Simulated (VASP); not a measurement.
# BP in VASP: further runs, part 2 of 2

VASP 6.6.1.

**4. Single point, PBE+D3(BJ) (layers slid over each other)**

Input file INCAR:

```
SYSTEM = BP
  ALGO = Normal
  DIPOL = 0.5 0.5 0.357
  EDIFF = 1E-6
  ENCUT = 420
  GGA = PE
  GGA_COMPAT = .FALSE.
  IDIPOL = 3
  ISIF = 2
  ISMEAR = 0
  IVDW = 12
  LASPH = .TRUE.
  LCHARG = .TRUE.
  LDIPOL = .TRUE.
  LELF = .TRUE.
  LREAL = .FALSE.
  LVACPOTAV = .TRUE.
  LVHAR = .TRUE.
  LWAVE = .FALSE.
  NBANDS = 16
  NELM = 120
  NELMDL = -8
  PREC = Accurate
  SIGMA = 0.05
```

Input file KPOINTS:

```
k-points
0
G
  9 9 1
  0 0 0
```

Input file POSCAR:

```
BP
1.0
    3.2059829824      0.0000000000      0.0000000000
   -1.6029914912      2.7764627069      0.0000000000
    0.0000000000      0.0000000000     17.5000000000
B P
2 2
Direct
    0.3333333333      0.6666666667      0.2571428571
    1.2222222222     -0.2222222222      0.4571428571
    0.6666666667      0.3333333333      0.2571428571
    1.5555555556     -0.5555555556      0.4571428571
```

Potentials or basis: VASP PAW PBE potentials, release 64 (B, P).

Command:

```
> cat potpaw_PBE.64/B/POTCAR potpaw_PBE.64/P/POTCAR > POTCAR
> mpirun -np 1 vasp_std > vasp.out
```

OUTCAR:

```text
SYSTEM = BP
   EDIFF = 1E-6
   ENCUT = 420
   GGA = PE
   ISIF = 2
   ISMEAR = 0
   IVDW = 12
   LASPH = .TRUE.
   LREAL = .FALSE.
   NELM = 120
   NELMDL = -8
   PREC = Accurate
 IVDW          = 12

 ion  position               nearest neighbor table
   1  0.333  0.667  0.257-   3 1.85   3 1.85   3 1.85
   2  0.222  0.778  0.457-   4 1.85   4 1.85   4 1.85
   3  0.667  0.333  0.257-   1 1.85   1 1.85   1 1.85
   4  0.556  0.444  0.457-   2 1.85   2 1.85   2 1.85

  LATTYP: Found a hexagonal cell.
 ALAT       =     3.2059829824
 C/A-ratio  =     5.4585442581

  Lattice vectors:

 A1 = (   3.2059829824,   0.0000000000,   0.0000000000)
 A2 = (  -1.6029914912,   2.7764627069,   0.0000000000)
 A3 = (   0.0000000000,   0.0000000000,  17.5000000000)

Analysis of symmetry for initial positions (statically):
=====================================================================
 Subroutine PRICEL returns:
 Original cell was already a primitive cell.

 Routine SETGRP: Setting up the symmetry group for a
 hexagonal supercell.

 Subroutine GETGRP returns: Found  2 space group operations
 (whereof  2 operations were pure point group operations)
 out of a pool of 24 trial point group operations.

The static configuration has the point symmetry C_1h.

Analysis of symmetry for dynamics (positions and initial velocities):
=====================================================================
 Subroutine PRICEL returns:
 Original cell was already a primitive cell.

 Routine SETGRP: Setting up the symmetry group for a
 hexagonal supercell.

 Subroutine GETGRP returns: Found  2 space group operations
 (whereof  2 operations were pure point group operations)
 out of a pool of 24 trial point group operations.

The dynamic configuration has the point symmetry C_1h.

 Subroutine INISYM returns: Found  2 space group operations
 (whereof  2 operations are pure point group operations),
 and found     1 'primitive' translations

[... 125 lines left out ...]
   IVDW    =    12    specifies the selected vdW correction
   LEPSILON=     F    determine dielectric tensor
   LRPA    =     F    only Hartree local field effects (RPA)
 non-spin polarized calculation
 Gauss-broadening in eV      SIGMA  =   0.05
  energy-cutoff  :      420.00
  volume of cell :      155.77
 maximum number of plane-waves:      3119
 NGX is ok and might be reduce to    24
   NGX = 11   NGY = 11   NGZ = 59

 dipolmoment           0.000000      0.000000      0.000675 electrons x Angstroem

 number of electron      16.0000001 magnetization

 dipolmoment           0.000000      0.000000     -0.001297 electrons x Angstroem

 Free energy of the ion-electron system (eV)
  ---------------------------------------------------
  ext. energy  EPLUGINS =         0.00000000
  ---------------------------------------------------
  free energy    TOTEN  =       -24.21797305 eV

  energy without entropy =      -24.21797305  energy(sigma->0) =      -24.21797305

 E-fermi :  -1.0322     XC(G=0):  -4.3257

 val. band max:       -1.2428093139   @ k =   0.3333   0.3333   0.0000
 cond. band min:      -0.7631777878   @ k =   0.3333   0.3333   0.0000
 fundamental gap:      0.4796315260
 Fermi energy:        -1.0322334419

 k-point     1 :       0.0000    0.0000    0.0000
  band No.  band energies     occupation
      1     -15.3463      2.00000
      2     -15.0620      2.00000
      3      -6.3885      2.00000
      4      -4.8701      2.00000
      5      -3.1617      2.00000
      6      -3.1396      2.00000
[... 433 lines left out ...]
      3      -9.3620      2.00000
      4      -9.1655      2.00000
      5      -7.1309      2.00000
      6      -6.9612      2.00000
[... 8 lines left out ...]
     15       6.4323      0.00000
     16       7.2529      0.00000

 [... further k-points ...]

------------------------ aborting loop because EDIFF is reached ----------------------------------------

 Edisp (eV)   -0.72733

 E8    (eV) :    -0.2753

  FORCE on cell =-STRESS in cart. coord.  units (eV):
  Direction    XX          YY          ZZ          XY          YZ          ZX
  --------------------------------------------------------------------------------------
  -------------------------------------------------------------------------------------
  Total      -0.48227    -0.51390     0.70091    -0.02739     0.18736    -0.32453
  in kB      -4.96037    -5.28570     7.20914    -0.28174     1.92711    -3.33786
  external pressure =       -1.01 kB  Pullay stress =        0.00 kB

 VOLUME and BASIS-vectors are now :
 -----------------------------------------------------------------------------
  energy-cutoff  :      420.00
  volume of cell :      155.77
      direct lattice vectors                 reciprocal lattice vectors
     3.205982982  0.000000000  0.000000000     0.311916815  0.180085257  0.000000000
    -1.602991491  2.776462707  0.000000000     0.000000000  0.360170514  0.000000000
     0.000000000  0.000000000 17.500000000     0.000000000  0.000000000  0.057142857

 POSITION                                       TOTAL-FORCE (eV/Angst)
 -----------------------------------------------------------------------------------
     -0.00000      1.85098      4.50000        -0.063450      0.036633     -0.075261
     -0.53433      2.15947      8.00000         0.076779     -0.044328      0.091325
      1.60299      0.92549      4.50000         0.156157     -0.090158     -0.129666
      1.06866      1.23398      8.00000        -0.169486      0.097853      0.113602
 -----------------------------------------------------------------------------------
    total drift:                                0.000001     -0.000001     -0.000277

  FREE ENERGIE OF THE ION-ELECTRON SYSTEM (eV)
  ---------------------------------------------------
  free  energy   TOTEN  =       -24.9453037690 eV

  energy  without entropy=      -24.9453037690  energy(sigma->0) =      -24.94530377

 vacuum level on the upper side and lower side of the slab         3.699         3.726
```

stdout:

```text
POSCAR found type information on POSCAR B P
 POSCAR found :  2 types and       4 ions
 scaLAPACK will be used
 LDA part: xc-table for (Slater+PW92), standard interpolation
 POSCAR, INCAR and KPOINTS ok, starting setup
 FFT: planning ... GRIDC
 FFT: planning ... GRID_SOFT
 FFT: planning ... GRID
 WAVECAR not read
 entering main loop
 -----------------------------------------------------------------------------
|                                                                             |
|           W    W    AA    RRRRR   N    N  II  N    N   GGGG   !!!           |
|           W    W   A  A   R    R  NN   N  II  NN   N  G    G  !!!           |
|           W    W  A    A  R    R  N N  N  II  N N  N  G       !!!           |
|           W WW W  AAAAAA  RRRRR   N  N N  II  N  N N  G  GGG   !            |
|           WW  WW  A    A  R   R   N   NN  II  N   NN  G    G                |
|           W    W  A    A  R    R  N    N  II  N    N   GGGG   !!!           |
|                                                                             |
|     Did not find any points to average over, which means that no vacuum     |
|     field-free region was found. Please increase the size of  your cell     |
|     in the dimension of the dipole correction to obtain accurate            |
|     workfunction values.                                                    |
|                                                                             |
 -----------------------------------------------------------------------------
```

Wall time 46 s (1 thread of Intel Xeon 8481C, shared host); peak memory 0.26 GiB.

Results:

```yaml
Free_energy: -24.9453 eV
Largest_force: 0.226 eV/Å
Band_gap_on_the_k_mesh: 0.48 eV
Dispersion_energy_per_atom: -0.182 eV
```

Forces in eV/Å, atoms in the order of the input:
```
B   -0.063  0.037 -0.075
B    0.077 -0.044  0.091
P    0.156 -0.090 -0.130
P   -0.169  0.098  0.114
```

Caveat: the cell differs from its parent crystal (layers slid over each other); semilocal functionals underestimate gaps, and a narrow one can read as zero.

**5. Single point, PBE+D3(BJ) (layers slid over each other)**

Input file INCAR:

```
SYSTEM = BP
ALGO = Normal
DIPOL = 0.5 0.5 0.365
EDIFF = 1E-6
ENCUT = 420
GGA = PE
GGA_COMPAT = .False.
IDIPOL = 3
ISIF = 2
ISMEAR = 0
IVDW = 12
LASPH = .True.
LCHARG = .False.
LDIPOL = .True.
LREAL = .False.
LWAVE = .False.
NBANDS = 16
NELM = 120
NELMDL = -8
PREC = Accurate
SIGMA = 0.05
```

Input file KPOINTS:

```
k-points
0
Gamma
  9 9 1
  0 0 0
```

Input file POSCAR:

```
BP
1.0
    3.2059829824      0.0000000000      0.0000000000
   -1.6029914912      2.7764627069      0.0000000000
    0.0000000000      0.0000000000     17.5000000000
B P
2 2
Direct
    0.3333333333      0.6666666667      0.2571428571
    0.7777777778      0.2222222222      0.4731428571
    0.6666666667      0.3333333333      0.2571428571
    1.1111111111     -0.1111111111      0.4731428571
```

Command:

```
> cat potpaw_PBE.64/B/POTCAR potpaw_PBE.64/P/POTCAR > POTCAR
> mpirun -np 1 vasp_std > vasp.out
```

It took 74 s on 1 thread of Intel Xeon 8481C, shared host; peak memory 0.26 GiB.

The run converged. Its results:

```
Free energy                : -25.0135 eV
Largest force              : 0.054 eV/Å
Band gap on the k mesh     : 0.77 eV
Dispersion energy per atom : -0.172 eV
```

Forces on the atoms (eV/Å):
```
B   -0.005  0.003 -0.002
B    0.005 -0.003 -0.021
P    0.013 -0.007  0.052
P   -0.013  0.008 -0.029
```

Levels at points of the mesh, in eV from the valence-band top:
| k point | band 5 | band 6 | band 7 | band 8 | band 9 | band 10 | band 11 | band 12 |
| --- | --- | --- | --- | --- | --- | --- | --- | --- |
| (0.00, 0.00, 0.00) | -1.72 | -1.72 | -1.64 | -1.64 | 3.71 | 4.53 | 4.59 | 4.60 |

Caveat: the cell differs from its parent crystal (layers slid over each other); semilocal functionals underestimate gaps, and a narrow one can read as zero.

**6. Single point, PBE+D3(BJ) (layers slid over each other)**

Input file INCAR:

```
  PREC = Accurate
  ENCUT = 420
  EDIFF = 1E-6
  ISMEAR = 0
  SIGMA = 0.05
  LREAL = False
  LASPH = True
  NELM = 120
  ALGO = Normal
  ISIF = 2
  LWAVE = False
  LCHARG = False
  LDIPOL = True
  IDIPOL = 3
  DIPOL = 0.5 0.5 0.342
  GGA = PE
  IVDW = 12
  NBANDS = 16
  GGA_COMPAT = False
  NELMDL = -8
```

Input file KPOINTS:

```
Automatic mesh
0
Gamma
  9 9 1
```

Input file POSCAR:

```
BP
1.0
    3.2059828625      0.0000000000      0.0000000000
   -1.6029914312      2.7764626030      0.0000000000
    0.0000000000      0.0000000000     17.5000000000
B P
2 2
Direct
    0.3333333333      0.6666666667      0.2571428571
    0.5555555556      0.4444444444      0.4274285714
    0.6666666667      0.3333333333      0.2571428571
    0.8888888889      0.1111111111      0.4274285714
```

Potentials or basis: VASP PAW PBE potentials, release 64 (B, P).

Command:

```
> cat potpaw_PBE.64/B/POTCAR potpaw_PBE.64/P/POTCAR > POTCAR
> mpirun -np 1 vasp_std > vasp.out
```

Wall time 69 s (1 thread of Intel Xeon 8481C, shared host); peak memory 0.26 GiB.

It converged, with:

```yaml
Free_energy: -24.8558 eV
Largest_force: 0.598 eV/Å
Band_gap_on_the_k_mesh: 0.79 eV (least direct gap 0.80 eV)
Dispersion_energy_per_atom: -0.202 eV
```

Forces on the atoms (eV/Å):
```
B    0.097 -0.056 -0.333
B   -0.134  0.078  0.080
P   -0.234  0.135 -0.257
P    0.271 -0.157  0.509
```

Levels at points of the mesh, in eV from the valence-band top:
| k point | band 4 | band 5 | band 6 | band 7 | band 8 | band 9 | band 10 | band 11 | band 12 | band 13 |
| --- | --- | --- | --- | --- | --- | --- | --- | --- | --- | --- |
| (0.00, 0.00, 0.00) | -2.79 | -1.87 | -1.84 | -1.69 | -1.67 | 3.99 | 4.30 | 4.46 | 4.60 | 4.65 |

Caveat: the cell differs from its parent crystal (layers slid over each other); semilocal functionals underestimate gaps, and a narrow one can read as zero.

**7. The runs side by side**

| cell | gap on the mesh (eV) | largest force (eV/Å) |
| --- | --- | --- |
| as given, atomic positions A | 0.37 | 0.71 |
| as given, atomic positions B | 0.68 | 0.14 |
| as given, atomic positions C | 0.48 | 0.23 |
| as given, atomic positions D | 0.77 | 0.05 |
| as given, atomic positions E | 0.79 | 0.60 |

Alike in all rows: task single point; level PBE+D3(BJ); potentials or basis VASP PAW PBE potentials, release 64 (B, P); no spin polarisation; k mesh 9 × 9 × 1; cutoff (eV) 420; smearing gaussian 0.05 eV.

Caveats: semilocal functionals underestimate gaps, and a narrow one can read as zero.

Total energies depend on the potentials used, so only differences within one code and one set of settings carry meaning.
